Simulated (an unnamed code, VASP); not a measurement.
## ScIn3N2 in VASP and in the unnamed code

```
Sc In N
1.0
     2.39384   -3.02607    0.00000
     2.39384    3.02607    0.00000
     0.00000    0.00000    7.99175
Sc In N
1 3 2
Direct
  0.50000 0.50000 0.50000
  0.00000 0.00000 0.25449
  0.00000 0.00000 0.74551
  0.00000 0.00000 0.50000
  0.50000 0.50000 0.00000
  0.00000 0.00000 0.00000
```

Alike in both runs: task single point; functional PBE; k mesh 4 × 4 × 2; occupations gaussian, width 0.1 eV; collinear spin.

```csv
,VASP,unnamed code
version,VASP 6.6.1,unnamed code
potentials or method,"VASP PAW PBE potentials, release 64 (Sc_sv, In_d, N)","scalar-relativistic, plane waves, PAW"
plane-wave cutoff (eV),520,420
valence electrons in the cell,60,60
```

VASP gave:

| Item | Value |
| --- | --- |
| gap on the k mesh at the Fermi level (eV) | none |
| rms of the force components (eV/Å) | 7.553 |
| net moment per atom (μB) | 0.18 |
| size of the moment on the site where the two differ most (μB) | 1.10 |

Question: Which values does the unnamed code return?

Answer: gap on the k mesh at the Fermi level (eV): none; rms of the force components (eV/Å): 7.665; net moment per atom (μB): 0.18; size of the moment on the site where the two differ most (μB): 1.39.

Site moments also hang on the region over which each program counts them. Atom by atom the forces differ by 0.111 eV/Å (rms over components). A gap of «none» marks a metal or a gap that the smearing closes. The unnamed code's warnings: seeded moment not kept.

The k mesh is coarse, so the values compare programs but aren't converged.

How long it took:

- unnamed code: 36 s of wall time on 1 thread of an AMD EPYC 7571, started by `dft run input.yaml --threads 1 --pin off --max-ram 2560MiB --backend cpu --events-out ev --progress --plain --runs-dir out`.

Each time is that of a single run on a host shared with other jobs, which can slow it. A time includes anything else that the run computed. The unnamed code was a development build.
